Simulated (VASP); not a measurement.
Zr8Se15O (a cell with a defect), 24 atoms in the cell. The cell holds a defect, 24 atoms: a = 7.622 Å, b = 7.622 Å, c = 12.800 Å, α = 90.00°, β = 90.00°, γ = 120.00°. 

* Program: VASP 6.6.1
* Task: electric field gradients
* Functional: PBE
* Potentials or basis: VASP PAW PBE potentials, release 64 (Zr_sv, O, Se)
* Cutoff: 520 eV
* k mesh: 3 × 3 × 2
* Occupations: fermi-dirac, width 0.01 eV
* Spin: no spin polarisation
* Dipole correction: no
* Further INCAR settings: LREAL = Auto; ALGO = Normal; EDIFF = 1e-08; NBANDS = 114

Potentials or basis: VASP PAW PBE potentials, release 64 (Zr_sv, O, Se).

Run with:

```bash
$ cat potpaw_PBE.64/Zr_sv/POTCAR potpaw_PBE.64/O/POTCAR potpaw_PBE.64/Se/POTCAR > POTCAR
$ mpirun -np 1 vasp_std > vasp.out
```

Hardware: 1 thread of Oxide Virtual Turin-like Processor, with other jobs on the host.

Task: Estimate the wall time of this run.

Result: Run time: 31 min on 1 thread of Oxide Virtual Turin-like Processor (shared host), peak memory 0.81 GiB. Counts: scf iterations 20, k points 6.
